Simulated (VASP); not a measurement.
# Ag (Pm-3m) in VASP: notebook

Runs on Ag. Level: PBEsol. Tasks: single point, relaxation of cell and atoms.

Program: VASP 6.6.1. These are calculated values, not measurements. Logs are shortened: lines on timing, memory, paths and dates and some standing lists are left out, and cuts for length are marked.

**1. The cell of the first run**

Symmetry: Pm-3m, No. 221, cubic system. The conventional cell has a = 2.471 Å, b = 2.471 Å, c = 2.471 Å, α = 90.00°, β = 90.00°, γ = 90.00°. Within 3.3 Å of Ag (site symmetry m-3m) lie 6 Ag at 2.47 Å.

This isn't the form of Ag at room conditions, which is fcc.

**2. Single point, PBEsol**

The input, INCAR:

```
ALGO = Normal
EDIFF = 1E-6
ENCUT = 500
GGA = PS
GGA_COMPAT = False
ISIF = 2
ISMEAR = -1
LASPH = True
LCHARG = True
LELF = True
LREAL = False
LVHAR = True
LWAVE = False
NBANDS = 12
NELM = 120
PREC = Accurate
SIGMA = 0.1
```

The input, KPOINTS:

```
k-points
0
Gamma
  16 16 16
```

The input, POSCAR:

```
Ag
1.0
    2.4712276875      0.0000000000      0.0000000000
    0.0000000000      2.4712276875      0.0000000000
    0.0000000000      0.0000000000      2.4712276875
Ag
1
Direct
    0.0000000000      0.0000000000      0.0000000000
```

Potentials or basis: VASP PAW PBE potentials, release 64 (Ag).

The run is started by

```sh
cat potpaw_PBE.64/Ag/POTCAR > POTCAR
mpirun -np 1 vasp_std > vasp.out
```

OUTCAR:

```text
EDIFF = 1E-6
   ENCUT = 500
   GGA = PS
   ISIF = 2
   ISMEAR = -1
   LASPH = True
   LREAL = False
   NELM = 120
   PREC = Accurate

 ion  position               nearest neighbor table
   1  0.000  0.000  0.000-

  LATTYP: Found a simple cubic cell.
 ALAT       =     2.4712276875

  Lattice vectors:

 A1 = (   2.4712276875,   0.0000000000,   0.0000000000)
 A2 = (   0.0000000000,   2.4712276875,   0.0000000000)
 A3 = (   0.0000000000,   0.0000000000,   2.4712276875)

Analysis of symmetry for initial positions (statically):
=====================================================================
 Subroutine PRICEL returns:
 Original cell was already a primitive cell.

 Routine SETGRP: Setting up the symmetry group for a
 simple cubic supercell.

 Subroutine GETGRP returns: Found 48 space group operations
 (whereof 48 operations were pure point group operations)
 out of a pool of 48 trial point group operations.

The static configuration has the point symmetry O_h .

Analysis of symmetry for dynamics (positions and initial velocities):
=====================================================================
 Subroutine PRICEL returns:
 Original cell was already a primitive cell.

 Routine SETGRP: Setting up the symmetry group for a
 simple cubic supercell.

 Subroutine GETGRP returns: Found 48 space group operations
 (whereof 48 operations were pure point group operations)
 out of a pool of 48 trial point group operations.

The dynamic configuration has the point symmetry O_h .

 Subroutine INISYM returns: Found 48 space group operations
 (whereof 48 operations are pure point group operations),
 and found     1 'primitive' translations

----------------------------------------------------------------------------------------

                                     Primitive cell

  volume of cell :      15.0917

  direct lattice vectors                    reciprocal lattice vectors
     2.471227687  0.000000000  0.000000000     0.404657169  0.000000000  0.000000000
     0.000000000  2.471227687  0.000000000     0.000000000  0.404657169  0.000000000
     0.000000000  0.000000000  2.471227687     0.000000000  0.000000000  0.404657169

  length of vectors
     2.471227687  2.471227687  2.471227687     0.404657169  0.404657169  0.404657169

  position of ions in fractional coordinates (direct lattice)
     0.000000000  0.000000000  0.000000000

  ion indices of the primitive-cell ions
   primitive index   ion index
                 1           1

----------------------------------------------------------------------------------------

 KPOINTS: k-points

Automatic generation of k-mesh.
 Grid dimensions read from file:
 generate k-points for:   16   16   16

 Generating k-lattice:

  Cartesian coordinates                     Fractional coordinates (reciprocal lattice)
     0.025291073  0.000000000  0.000000000     0.062500000  0.000000000  0.000000000
     0.000000000  0.025291073  0.000000000     0.000000000  0.062500000  0.000000000
     0.000000000  0.000000000  0.025291073     0.000000000  0.000000000  0.062500000

  Length of vectors
     0.025291073  0.025291073  0.025291073

  Shift w.r.t. Gamma in fractional coordinates (k-lattice)
     0.000000000  0.000000000  0.000000000

 Subroutine IBZKPT returns following result:
 ===========================================

 Found    165 irreducible k-points:

 Following reciprocal coordinates:
            Coordinates               Weight
  0.000000  0.000000  0.000000      1.000000
  0.062500  0.000000  0.000000      6.000000
  0.125000  0.000000  0.000000      6.000000
  0.187500  0.000000  0.000000      6.000000
  0.250000  0.000000  0.000000      6.000000
  0.312500  0.000000  0.000000      6.000000
[... 16 lines left out ...]
  0.437500  0.125000  0.000000     24.000000
  0.500000  0.125000  0.000000     12.000000
 [... further k-points ...]
   k-points           NKPTS =    165   k-points in BZ     NKDIM =    165   number of bands    NBANDS=     12
   number of dos      NEDOS =    301   number of ions     NIONS =      1
   total plane-waves  NPLWV =   5832
   dimension x,y,z NGX =    18 NGY =   18 NGZ =   18
   dimension x,y,z NGXF=    36 NGYF=   36 NGZF=   36
   ions per type =               1
   NGX,Y,Z   is equivalent  to a cutoff of  12.11, 12.11, 12.11 a.u.
   NGXF,Y,Z  is equivalent  to a cutoff of  24.22, 24.22, 24.22 a.u.
 SYSTEM =  unknown system
   PREC   = accura    normal or accurate (medium, high low for compatibility)
   ISTART =      0    job   : 0-new  1-cont  2-samecut
   ICHARG =      2    charge: 1-file 2-atom 10-const
   ISPIN  =      1    spin polarized calculation?
   LNONCOLLINEAR =      F non collinear calculations
   LSORBIT =      F    spin-orbit coupling
   LASPH  =      T    aspherical Exc in radial PAW
   ENCUT  =  500.0 eV  36.75 Ry    6.06 a.u.   4.51  4.51  4.51*2*pi/ulx,y,z
   NELM   =    120;   NELMIN=  2; NELMDL= -5     # of ELM steps
   EDIFF  = 0.1E-05   stopping-criterion for ELM
   LREAL  =      F    real-space projection
[... 7 lines left out ...]
   TEBEG  =    0.0;   TEEND  =   0.0 temperature during run
   PSTRESS=    0.0 pullay stress
   NELECT =      11.0000    total number of electrons
   NUPDOWN=      -1.0000    fix difference up-down
   EMIN   =  10.00;   EMAX   =-10.00  energy-range for DOS
   EFERMI =   0.00;   METHOD = LEGACY
   ISMEAR =    -1;   SIGMA  =   0.10  broadening in eV -4-tet -1-fermi 0-gaus
   EFERMI_NEDOS =   21; number of points for ismear=-14 and -15
   IALGO  =     38    algorithm
   IMIX   =      4    mixing-type and parameters
     AMIX     =   0.40;   BMIX     =  1.00
     AMIX_MAG =   1.60;   BMIX_MAG =  1.00
  volume/ion in A,a.u.               =      15.09       101.84
  Fermi-wavevector in a.u.,A,eV,Ry     =   1.473306  2.784145 29.533223  2.170631
  Thomas-Fermi vector in A             =   2.588215
   LORBIT       =      0    0 simple, 1 ext, 2 COOP (PROOUT), +10 PAW based schemes
   GGA     = PS    functional components
   LHFCALC =     F    Hartree Fock is set to
   AEXX    =    0.0000 exact exchange contribution
   IVDW    =     0    specifies the selected vdW correction
   LEPSILON=     F    determine dielectric tensor
   LRPA    =     F    only Hartree local field effects (RPA)
 non-spin polarized calculation
  energy-cutoff  :      500.00
  volume of cell :       15.09
 maximum number of plane-waves:       402
   NGX =  9   NGY =  9   NGZ =  9

 number of electron      11.0000011 magnetization

 Free energy of the ion-electron system (eV)
  ---------------------------------------------------
  ext. energy  EPLUGINS =         0.00000000
  ---------------------------------------------------
  free energy    TOTEN  =        -2.47545715 eV

  energy without entropy =       -2.46925438  energy(sigma->0) =       -2.47235577

 E-fermi :   9.9113     XC(G=0): -13.0525

 val. band max:        9.7984798766   @ k =   0.3750   0.3125   0.0625
 cond. band min:      10.0722045308   @ k =   0.3750   0.2500   0.1875
 fundamental gap:      0.2737246542
 Fermi energy:         9.9112571142

 k-point     1 :       0.0000    0.0000    0.0000
  band No.  band energies     occupation
      1       1.3937      2.00000
      2       2.3495      2.00000
      3       2.3495      2.00000
      4       7.3094      2.00000
      5       7.3094      2.00000
      6       7.3094      2.00000
      7      26.2623      0.00000
      8      26.2623      0.00000
      9      26.2623      0.00000
     10      33.1180      0.00000
     11      33.1180      0.00000
     12      33.6530      0.00000

 k-point     2 :       0.0625    0.0000    0.0000
  band No.  band energies     occupation
      1       1.5052      2.00000
      2       2.3680      2.00000
      3       2.4427      2.00000
      4       7.2354      2.00000
      5       7.2354      2.00000
      6       7.3153      2.00000
      7      25.3235      0.00000
      8      26.4482      0.00000
      9      26.4482      0.00000
     10      32.8270      0.00000
     11      33.3222      0.00000
     12      34.5321      0.00000

 k-point     3 :       0.1250    0.0000    0.0000
  band No.  band energies     occupation
      1       1.7935      2.00000
      2       2.4211      2.00000
      3       2.7567      2.00000
      4       7.0298      2.00000
      5       7.0298      2.00000
      6       7.3322      2.00000
      7      23.3780      0.00000
      8      26.9858      0.00000
      9      26.9858      0.00000
     10      32.0781      0.00000
     11      33.3136      0.00000
     12      36.8951      0.00000

 k-point     4 :       0.1875    0.0000    0.0000
  band No.  band energies     occupation
      1       2.1444      2.00000
      2       2.5016      2.00000
      3       3.3689      2.00000
      4       6.7351      2.00000
      5       6.7351      2.00000
      6       7.3576      2.00000
      7      21.2235      0.00000
      8      27.8226      0.00000
      9      27.8226      0.00000
     10      31.1120      0.00000
     11      33.1927      0.00000
     12      39.7667      0.00000

 k-point     5 :       0.2500    0.0000    0.0000
  band No.  band energies     occupation
      1       2.4849      2.00000
      2       2.5985      2.00000
      3       4.2891      2.00000
      4       6.4054      2.00000
      5       6.4054      2.00000
      6       7.3878      2.00000
      7      19.1060      0.00000
      8      28.8871      0.00000
      9      28.8871      0.00000
     10      30.1282      0.00000
     11      32.9294      0.00000
     12      40.9729      0.00000

 k-point     6 :       0.3125    0.0000    0.0000
  band No.  band energies     occupation
      1       2.6973      2.00000
      2       2.8000      2.00000
      3       5.4380      2.00000
      4       6.0925      2.00000
      5       6.0925      2.00000
      6       7.4181      2.00000
      7      17.1123      0.00000
      8      29.2580      0.00000
      9      30.0981      0.00000
     10      30.0981      0.00000
     11      32.4992      0.00000
     12      40.2031      0.00000

 k-point     7 :       0.3750    0.0000    0.0000
  band No.  band energies     occupation
      1       2.7827      2.00000
      2       3.0668      2.00000
      3       5.8389      2.00000
      4       5.8389      2.00000
      5       6.6978      2.00000
      6       7.4439      2.00000
      7      15.3100      0.00000
      8      28.5848      0.00000
      9      31.3533      0.00000
     10      31.3533      0.00000
     11      31.9749      0.00000
     12      39.0973      0.00000

 k-point     8 :       0.4375    0.0000    0.0000
  band No.  band energies     occupation
      1       2.8407      2.00000
      2       3.2494      2.00000
      3       5.6749      2.00000
      4       5.6749      2.00000
      5       7.4613      2.00000
      6       7.8565      2.00000
      7      13.8554      0.00000
      8      28.1612      0.00000
      9      31.5357      0.00000
     10      32.4632      0.00000
     11      32.4632      0.00000
     12      38.0057      0.00000
[... 166 lines left out ...]
 k-point    20 :       0.2500    0.1250    0.0000
  band No.  band energies     occupation
      1       2.6580      2.00000
      2       3.1050      2.00000
      3       4.2707      2.00000
      4       6.3116      2.00000
      5       6.4382      2.00000
      6       7.1273      2.00000
      7      19.5914      0.00000
      8      25.3503      0.00000
      9      29.6184      0.00000
     10      30.8081      0.00000
     11      35.3936      0.00000
     12      38.6771      0.00000

 k-point    21 :       0.3125    0.1250    0.0000
  band No.  band energies     occupation
      1       2.8297      2.00000
      2       3.3278      2.00000
      3       4.8624      2.00000
      4       6.1306      2.00000
      5       6.5914      2.00000
      6       7.1619      2.00000
      7      17.5459      0.00000
      8      26.1730      0.00000
      9      30.1617      0.00000
     10      30.8425      0.00000
     11      34.3158      0.00000
     12      38.7898      0.00000

 k-point    22 :       0.3750    0.1250    0.0000
  band No.  band energies     occupation
      1       2.9531      2.00000
      2       3.5619      2.00000
      3       4.9024      2.00000
      4       5.8807      2.00000
      5       7.1917      2.00000
      6       7.6092      2.00000
      7      15.6558      0.00000
      8      26.9281      0.00000
      9      29.7624      0.00000
     10      32.1368      0.00000
     11      32.9347      0.00000
     12      38.9904      0.00000

 k-point    23 :       0.4375    0.1250    0.0000
  band No.  band energies     occupation
      1       3.0288      2.00000
      2       3.7524      2.00000
      3       4.7778      2.00000
      4       5.7189      2.00000
      5       7.2118      2.00000
      6       8.8297      1.99996
      7      14.0519      0.00000
      8      27.4281      0.00000
      9      29.8461      0.00000
     10      31.6058      0.00000
     11      33.3502      0.00000
     12      37.8505      0.00000

 k-point    24 :       0.5000    0.1250    0.0000
  band No.  band energies     occupation
      1       3.0546      2.00000
      2       3.8307      2.00000
      3       4.7142      2.00000
      4       5.6630      2.00000
      5       7.2188      2.00000
      6       9.4915      1.97037
      7      13.2775      0.00000
      8      27.5745      0.00000
      9      30.4720      0.00000
     10      30.5667      0.00000
     11      33.9767      0.00000
     12      37.1921      0.00000

 [... further k-points ...]

------------------------ aborting loop because EDIFF is reached ----------------------------------------

  FORCE on cell =-STRESS in cart. coord.  units (eV):
  Direction    XX          YY          ZZ          XY          YZ          ZX
  --------------------------------------------------------------------------------------
  -------------------------------------------------------------------------------------
  Total        4.0808365      4.0808365      4.0808365      0.0000000      0.0000000     -0.0000000
  in kB      433.2329633    433.2329633    433.2329633      0.0000000      0.0000000     -0.0000000
  external PRESSURE =     433.2329633 kB  Pullay stress =       0.0000000 kB

 VOLUME and BASIS-vectors are now :
 -----------------------------------------------------------------------------
  energy-cutoff  :      500.00
  volume of cell :       15.09
      direct lattice vectors                 reciprocal lattice vectors
     2.471227687  0.000000000  0.000000000     0.404657169  0.000000000  0.000000000
     0.000000000  2.471227687  0.000000000     0.000000000  0.404657169  0.000000000
     0.000000000  0.000000000  2.471227687     0.000000000  0.000000000  0.404657169

 POSITION                                       TOTAL-FORCE (eV/Angst)
 -----------------------------------------------------------------------------------
      0.00000      0.00000      0.00000         0.000000      0.000000      0.000000
 -----------------------------------------------------------------------------------
    total drift:                                0.000000      0.000000      0.000000

  FREE ENERGIE OF THE ION-ELECTRON SYSTEM (eV)
  ---------------------------------------------------
  free  energy   TOTEN  =        -2.4754571544 eV

  energy  without entropy=       -2.4692543794  energy(sigma->0) =       -2.47235577
```

It took 17 s on 1 thread of Intel Xeon 8259CL, shared host; peak memory 0.14 GiB.

Results:

* Free energy: -2.4755 eV
* Pressure: 43.3 GPa
* Band gap on the k mesh: zero (an odd number of electrons rules out a gap without spin polarisation)

Caveat: the cell stands under pressure; the PAW data sets were made with another functional, which shifts forces and pressure a little.

**3. Single point, PBEsol**

The input, INCAR:

```
SYSTEM = Ag
  PREC = Accurate
  ENCUT = 500
  EDIFF = 1E-6
  ISMEAR = -1
  SIGMA = 0.1
  LREAL = .False.
  LASPH = .True.
  NELM = 120
  ALGO = Normal
  ISIF = 2
  LWAVE = .False.
  LCHARG = .False.
  GGA = PS
  NBANDS = 12
  GGA_COMPAT = .False.
```

The input, KPOINTS:

```
regular mesh
0
Gamma
  16 16 16
  0 0 0
```

POSCAR is that of step 2.

Potentials or basis: VASP PAW PBE potentials, release 64 (Ag).

The run is started by

```sh
cat potpaw_PBE.64/Ag/POTCAR > POTCAR
mpirun -np 1 vasp_std > vasp.out
```

Run time: 14 s. Hardware: 1 thread of Intel Xeon 8259CL, shared host; peak memory 0.14 GiB.

The run converged. Its results:

```yaml
Free_energy: -2.4755 eV
Pressure: 43.3 GPa
Band_gap_on_the_k_mesh: zero (an odd number of electrons rules out a gap without spin polarisation)
```

Levels at points of the mesh, in eV from the Fermi level:
| k point | band 3 | band 4 | band 5 | band 6 | band 7 | band 8 |
| --- | --- | --- | --- | --- | --- | --- |
| (0.00, 0.00, 0.00) | -7.56 | -2.60 | -2.60 | -2.60 | 16.35 | 16.35 |
| (0.50, 0.00, 0.00) | -4.29 | -4.29 | -2.44 | -1.51 | 3.30 | 18.11 |
| (0.50, 0.50, 0.00) | -3.98 | -3.98 | -1.32 | 4.26 | 4.26 | 11.13 |
| (0.50, 0.50, 0.50) | -6.82 | -1.22 | -1.22 | 10.10 | 10.63 | 10.63 |

Caveat: the cell stands under pressure; the PAW data sets were made with another functional, which shifts forces and pressure a little.

**4. Relaxation of cell and atoms, PBEsol, target pressure 44 GPa, at which the enthalpy is minimised**

The input, INCAR:

```
SYSTEM = Ag
PREC = Accurate
ENCUT = 500
EDIFF = 1E-7
ISMEAR = -1
SIGMA = 0.1
LREAL = .False.
LASPH = .True.
NELM = 120
ALGO = Normal
ISIF = 3
LWAVE = .False.
LCHARG = .False.
GGA = PS
IBRION = 2
NSW = 32
EDIFFG = -0.005
PSTRESS = 440.0
GGA_COMPAT = .False.
NELMIN = 4
```

The input, KPOINTS:

```
Automatic mesh
0
Gamma
  16 16 16
  0 0 0
```

POSCAR is that of step 3.

The run is started by

```sh
cat potpaw_PBE.64/Ag/POTCAR > POTCAR
mpirun -np 1 vasp_std > vasp.out
```

Run time: 50 s. Hardware: 1 thread of Intel Xeon 8481C, shared host; peak memory 0.14 GiB.

It converged, with:

```
Free energy                                                : -2.4661 eV
Relaxed volume                                             : 15.06 Å³/atom
Relaxed cell                                               : a = 2.469 Å, b = 2.469 Å, c = 2.469 Å, α = 90.00°, β = 90.00°, γ = 90.00°
Space group after relaxing (to 0.1 Å)                      : Pm-3m (No. 221)
Energy change on relaxing (the run minimises the enthalpy) : +9.4 meV/atom
Ionic steps                                                : 3
Pressure after relaxing                                    : 44.0 GPa
Band gap on the k mesh                                     : zero (an odd number of electrons rules out a gap without spin polarisation)
```

The path:
```
step  energy change (eV)  largest force (eV/Å)  pressure (GPa)  volume (Å³)
   1              0.0000                0.0000           43.33        15.09
   2              0.0382                0.0000           46.07        14.95
   3              0.0094                0.0000           44.01        15.06
```

Final structure:
```cif
data_structure
_symmetry_space_group_name_H-M 'P 1'
_symmetry_Int_Tables_number 1
_cell_length_a 2.4693
_cell_length_b 2.4693
_cell_length_c 2.4693
_cell_angle_alpha 90.000
_cell_angle_beta 90.000
_cell_angle_gamma 90.000
_cell_volume 15.06
loop_
_atom_site_label
_atom_site_type_symbol
_atom_site_fract_x
_atom_site_fract_y
_atom_site_fract_z
_atom_site_occupancy
Ag1 Ag 0.00000 0.00000 0.00000 1
```

Levels at points of the mesh, in eV from the Fermi level:
```csv
k point,band 2,band 3,band 4,band 5,band 6,band 7,band 8,band 9
"(0.00, 0.00, 0.00)",-7.58,-7.58,-2.60,-2.60,-2.60,16.37,16.37,16.37
"(0.50, 0.00, 0.00)",-6.61,-4.30,-4.30,-2.44,-1.51,3.32,18.11,21.47
"(0.50, 0.50, 0.00)",-6.26,-3.98,-3.98,-1.32,4.26,4.26,11.16,11.45
"(0.50, 0.50, 0.50)",-6.83,-6.83,-1.21,-1.21,10.09,10.65,10.65,10.65
```

Caveat: the cell is relaxed towards a set pressure, so the run minimises the enthalpy, not the energy; the PAW data sets were made with another functional, which shifts forces and pressure a little.

The gap in the log of VASP goes by the Fermi energy; the results here count the filled bands.